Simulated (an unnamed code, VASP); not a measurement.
Al7P8: VASP beside the unnamed code

```
CELL_PARAMETERS angstrom
0.00000 5.41523 5.41523
5.41523 0.00000 5.41523
5.41523 5.41523 0.00000
ATOMIC_POSITIONS crystal
P 0.12072 0.12549 0.12432
P 0.12597 0.12562 0.62396
P 0.12510 0.63138 0.12270
P 0.12331 0.62006 0.62516
P 0.62845 0.12149 0.12129
P 0.62485 0.13125 0.62246
P 0.62542 0.62275 0.12579
P 0.62151 0.62667 0.62532
Al 0.00327 0.99972 0.49536
Al 0.00111 0.49946 0.99898
Al 0.00227 0.49907 0.50197
Al 0.50052 0.00615 0.99486
Al 0.49534 0.99893 0.50556
Al 0.49780 0.49699 0.00770
Al 0.50587 0.49552 0.50130
```

Alike in both runs: task single point; functional r2SCAN; k mesh 1 × 1 × 1; collinear spin.

|  | VASP | unnamed code |
| --- | --- | --- |
| version | VASP 6.6.1 | unnamed-code development build |
| potentials or method | VASP PAW PBE potentials, release 64 (P, Al) | scalar-relativistic |
| plane-wave cutoff (eV) | 440 | 560 |
| occupations | gaussian, width 0.05 eV | gaussian |

|  | VASP | unnamed code | unnamed code less VASP |
| --- | --- | --- | --- |
| net moment per atom (μB) | 0.20 | 0.20 | 0.000 |

VASP's potentials were made for PBE, not for r2SCAN. The unnamed code's warnings: stability check not made.
